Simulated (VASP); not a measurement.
# Al5P2 (P31m) in VASP: single point with PBE

Aim: the single point of Al5P2 with PBE.

Everything below comes from runs of VASP 6.6.1. Logs are shortened: lines on timing, memory, paths and dates and some standing lists are left out, and cuts for length are marked.

## (1) The cell of the first run

The typed cell holds 7 atoms: a = 5.514 Å, b = 5.514 Å, c = 4.807 Å, α = 90.00°, β = 90.00°, γ = 120.00°.

The cell was generated, and may not be a known phase.

## (2) Single point, PBE

Contents of INCAR:

```
PREC = Accurate
ENCUT = 500
EDIFF = 1E-6
ISMEAR = 0
SIGMA = 0.2
LREAL = False
LASPH = True
NELM = 120
ALGO = Normal
ISIF = 2
LWAVE = False
LCHARG = False
GGA = PE
NBANDS = 22
GGA_COMPAT = False
```

Contents of KPOINTS:

```
regular mesh
0
Gamma
  4 4 2
```

Contents of POSCAR:

```
Al5P2
1.0
    5.5137939395      0.0000000000      0.0000000000
   -2.7568969698      4.7750856228      0.0000000000
    0.0000000000      0.0000000000      4.8072953447
Al P
5 2
Direct
    0.4996795255      0.0000000000      0.1053910184
    0.0000000000      0.4996795255      0.1053910184
    0.5003204745      0.5003204745      0.1053910184
    0.0000000000      0.0000000000      0.4520994858
    0.0000000000      0.0000000000      0.9488555089
    0.3333333333      0.6666666667      0.5084242201
    0.6666666667      0.3333333333      0.5084242201
```

Potentials or basis: VASP PAW PBE potentials, release 64 (Al, P).

Started as:

```sh
cat potpaw_PBE.64/Al/POTCAR potpaw_PBE.64/P/POTCAR > POTCAR
mpirun -np 1 vasp_std > vasp.out
```

OUTCAR:

```text
PREC = Accurate
   ENCUT = 500
   EDIFF = 1E-6
   ISMEAR = 0
   LREAL = False
   LASPH = True
   NELM = 120
   ISIF = 2
   GGA = PE

 ion  position               nearest neighbor table
   1  0.500  0.000  0.105-   6 2.51   7 2.51   2 2.76   2 2.76   3 2.76   3 2.76   5 2.86   5 2.86
                             4 3.22   4 3.22
   2  0.000  0.500  0.105-   7 2.51   6 2.51   1 2.76   1 2.76   3 2.76   3 2.76   5 2.86   5 2.86
                             4 3.22   4 3.22
   3  0.500  0.500  0.105-   7 2.51   6 2.51   1 2.76   1 2.76   2 2.76   2 2.76   5 2.86   5 2.86
                             4 3.22   4 3.22
   4  0.000  0.000  0.452-   5 2.39   5 2.42   3 3.22   2 3.22   1 3.22   3 3.22   2 3.22   1 3.22

   5  0.000  0.000  0.949-   4 2.39   4 2.42   3 2.86   2 2.86   1 2.86   3 2.86   2 2.86   1 2.86

   6  0.333  0.667  0.508-   1 2.51   2 2.51   3 2.51
   7  0.667  0.333  0.508-   1 2.51   2 2.51   3 2.51

  LATTYP: Found a hexagonal cell.
 ALAT       =     5.5137939395
 C/A-ratio  =     0.8718670660

  Lattice vectors:

 A1 = (   5.5137939395,   0.0000000000,   0.0000000000)
 A2 = (  -2.7568969698,   4.7750856228,   0.0000000000)
 A3 = (   0.0000000000,   0.0000000000,   4.8072953447)

Analysis of symmetry for initial positions (statically):
=====================================================================
 Subroutine PRICEL returns:
 Original cell was already a primitive cell.

 Routine SETGRP: Setting up the symmetry group for a
 hexagonal supercell.

 Subroutine GETGRP returns: Found  6 space group operations
 (whereof  6 operations were pure point group operations)
 out of a pool of 24 trial point group operations.

The static configuration has the point symmetry C_3v.

Analysis of symmetry for dynamics (positions and initial velocities):
=====================================================================
 Subroutine PRICEL returns:
 Original cell was already a primitive cell.

 Routine SETGRP: Setting up the symmetry group for a
 hexagonal supercell.

 Subroutine GETGRP returns: Found  6 space group operations
 (whereof  6 operations were pure point group operations)
 out of a pool of 24 trial point group operations.

The dynamic configuration has the point symmetry C_3v.

 Subroutine INISYM returns: Found  6 space group operations
 (whereof  6 operations are pure point group operations),
 and found     1 'primitive' translations

[... 90 lines left out ...]
   NSW    =      0    number of steps for IOM
   IBRION =     -1    ionic relax: 0-MD 1-quasi-New 2-CG
   NFREE  =      0    steps in history (QN), initial steepest desc. (CG)
   ISIF   =      2    stress and relaxation
   ISYM   =      2    0-nonsym 1-usesym 2-fastsym
   POTIM  = 0.5000    time-step for ionic-motion
   TEBEG  =    0.0;   TEEND  =   0.0 temperature during run
   PSTRESS=    0.0 pullay stress
   NELECT =      25.0000    total number of electrons
   NUPDOWN=      -1.0000    fix difference up-down
   EMIN   =  10.00;   EMAX   =-10.00  energy-range for DOS
   EFERMI =   0.00;   METHOD = LEGACY
   ISMEAR =     0;   SIGMA  =   0.20  broadening in eV -4-tet -1-fermi 0-gaus
   EFERMI_NEDOS =   21; number of points for ismear=-14 and -15
   IALGO  =     38    algorithm
   IMIX   =      4    mixing-type and parameters
     AMIX     =   0.40;   BMIX     =  1.00
     AMIX_MAG =   1.60;   BMIX_MAG =  1.00
  volume/ion in A,a.u.               =      18.08       122.02
  Fermi-wavevector in a.u.,A,eV,Ry     =   0.953405  1.801674 12.367433  0.908981
  Thomas-Fermi vector in A             =   2.082057
   LORBIT       =      0    0 simple, 1 ext, 2 COOP (PROOUT), +10 PAW based schemes
   GGA     = PE    functional components
   LHFCALC =     F    Hartree Fock is set to
   AEXX    =    0.0000 exact exchange contribution
   IVDW    =     0    specifies the selected vdW correction
   LEPSILON=     F    determine dielectric tensor
   LRPA    =     F    only Hartree local field effects (RPA)
 non-spin polarized calculation
 Gauss-broadening in eV      SIGMA  =   0.20
  energy-cutoff  :      500.00
  volume of cell :      126.57
 maximum number of plane-waves:      3240
   NGX = 21   NGY = 21   NGZ = 17

 number of electron      25.0000001 magnetization

 Free energy of the ion-electron system (eV)
  ---------------------------------------------------
  ext. energy  EPLUGINS =         0.00000000
  ---------------------------------------------------
  free energy    TOTEN  =       -28.24014779 eV

  energy without entropy =      -28.18515945  energy(sigma->0) =      -28.21265362

 E-fermi :   6.6939     XC(G=0):  -9.9334

 val. band max:        6.5177008081   @ k =   0.2500   0.0000   0.0000
 cond. band min:       6.7141639570   @ k =   0.5000   0.0000   0.5000
 fundamental gap:      0.1964631489
 Fermi energy:         6.6939046868

 k-point     1 :       0.0000    0.0000    0.0000
  band No.  band energies     occupation
      1      -5.7062      2.00000
      2      -2.6798      2.00000
      3      -0.2175      2.00000
      4       1.6477      2.00000
      5       1.7969      2.00000
      6       1.7969      2.00000
[... 189 lines left out ...]
     21      11.9359      0.00000
     22      12.0968      0.00000

------------------------ aborting loop because EDIFF is reached ----------------------------------------

  FORCE on cell =-STRESS in cart. coord.  units (eV):
  Direction    XX          YY          ZZ          XY          YZ          ZX
  --------------------------------------------------------------------------------------
  -------------------------------------------------------------------------------------
  Total        0.2380266      0.2380266     -0.1253430     -0.0000000      0.0000000      0.0000000
  in kB        3.0130314      3.0130314     -1.5866391     -0.0000000      0.0000000      0.0000000
  external PRESSURE =       1.4798079 kB  Pullay stress =       0.0000000 kB

 VOLUME and BASIS-vectors are now :
 -----------------------------------------------------------------------------
  energy-cutoff  :      500.00
  volume of cell :      126.57
      direct lattice vectors                 reciprocal lattice vectors
     5.513793940  0.000000000  0.000000000     0.181363325  0.104710164  0.000000000
    -2.756896970  4.775085623  0.000000000     0.000000000  0.209420329  0.000000000
     0.000000000  0.000000000  4.807295345     0.000000000  0.000000000  0.208017176

 POSITION                                       TOTAL-FORCE (eV/Angst)
 -----------------------------------------------------------------------------------
      2.75513      0.00000      0.50665         0.002530      0.000000      0.012835
     -1.37756      2.38601      0.50665        -0.001265      0.002191      0.012835
      1.37933      2.38907      0.50665        -0.001265     -0.002191      0.012835
      0.00000      0.00000      2.17338         0.000000      0.000000     -0.011025
      0.00000      0.00000      4.56143         0.000000      0.000000      0.010883
     -0.00000      3.18339      2.44415         0.000000      0.000000     -0.019182
      2.75690      1.59170      2.44415         0.000000      0.000000     -0.019182
 -----------------------------------------------------------------------------------
    total drift:                               -0.000000     -0.000000     -0.000486

  FREE ENERGIE OF THE ION-ELECTRON SYSTEM (eV)
  ---------------------------------------------------
  free  energy   TOTEN  =       -28.2401477862 eV

  energy  without entropy=      -28.1851594477  energy(sigma->0) =      -28.21265362
```

OSZICAR:

```text
N       E                     dE             d eps       ncg     rms          rms(c)
DAV:   1     0.485839742068E+02    0.48584E+02   -0.87270E+03   352   0.862E+02
DAV:   2    -0.246691017074E+02   -0.73253E+02   -0.70381E+02   458   0.134E+02
DAV:   3    -0.287558300470E+02   -0.40867E+01   -0.40173E+01   474   0.282E+01
DAV:   4    -0.288030648812E+02   -0.47235E-01   -0.47177E-01   420   0.364E+00
DAV:   5    -0.288038366535E+02   -0.77177E-03   -0.77174E-03   474   0.496E-01    0.622E+00
DAV:   6    -0.283322171434E+02    0.47162E+00   -0.63398E-01   400   0.327E+00    0.343E+00
DAV:   7    -0.282448538206E+02    0.87363E-01   -0.38138E-01   456   0.251E+00    0.103E+00
DAV:   8    -0.282406029229E+02    0.42509E-02   -0.57396E-02   400   0.110E+00    0.476E-01
DAV:   9    -0.282402531606E+02    0.34976E-03   -0.24305E-03   424   0.251E-01    0.230E-01
DAV:  10    -0.282401499141E+02    0.10325E-03   -0.35357E-04   440   0.870E-02    0.731E-02
DAV:  11    -0.282401489525E+02    0.96158E-06   -0.42709E-05   438   0.309E-02    0.189E-02
DAV:  12    -0.282401476590E+02    0.12934E-05   -0.37275E-06   418   0.884E-03    0.963E-03
DAV:  13    -0.282401477862E+02   -0.12717E-06   -0.68484E-07   260   0.386E-03
   1 F= -.28240148E+02 E0= -.28212654E+02  d E =-.549883E-01
```

Wall time 20 s (1 thread of Intel Xeon (Emerald Rapids), shared host); peak memory 0.23 GiB.

What came out:

```yaml
Free_energy: -28.2401 eV
Pressure: 0.1 GPa
Largest_force: 0.019 eV/Å
Band_gap_on_the_k_mesh: zero (an odd number of electrons rules out a gap without spin polarisation)
```

Forces in eV/Å, atoms in the order of the input:
```
Al   0.003  0.000  0.013
Al  -0.001  0.002  0.013
Al  -0.001 -0.002  0.013
Al   0.000  0.000 -0.011
Al   0.000  0.000  0.011
P    0.000  0.000 -0.019
P    0.000  0.000 -0.019
```

Stress tensor (GPa, compression positive):
```
 0.30  0.00  0.00
 0.00  0.30  0.00
 0.00  0.00 -0.16
```

Levels at points of the mesh, in eV from the Fermi level:
```tsv
k point	band 9	band 10	band 11	band 12	band 13	band 14	band 15	band 16
(0.00, 0.00, 0.00)	-3.84	-2.42	-0.52	-0.31	0.79	0.79	0.92	0.92
(0.50, 0.00, 0.00)	-2.00	-1.65	-1.51	-1.19	-0.72	0.13	1.65	1.73
(0.00, 0.00, 0.50)	-3.29	-3.29	-1.65	-1.65	-1.57	-1.57	1.01	3.54
(0.50, 0.00, 0.50)	-1.31	-1.18	-0.22	0.02	1.41	1.74	2.18	2.65
```

Caveat: the k points lie up to 0.65 Å⁻¹ apart, too coarse for converged energies and pressures of a metal.

The gap in the log of VASP goes by the Fermi energy; the results here count the filled bands.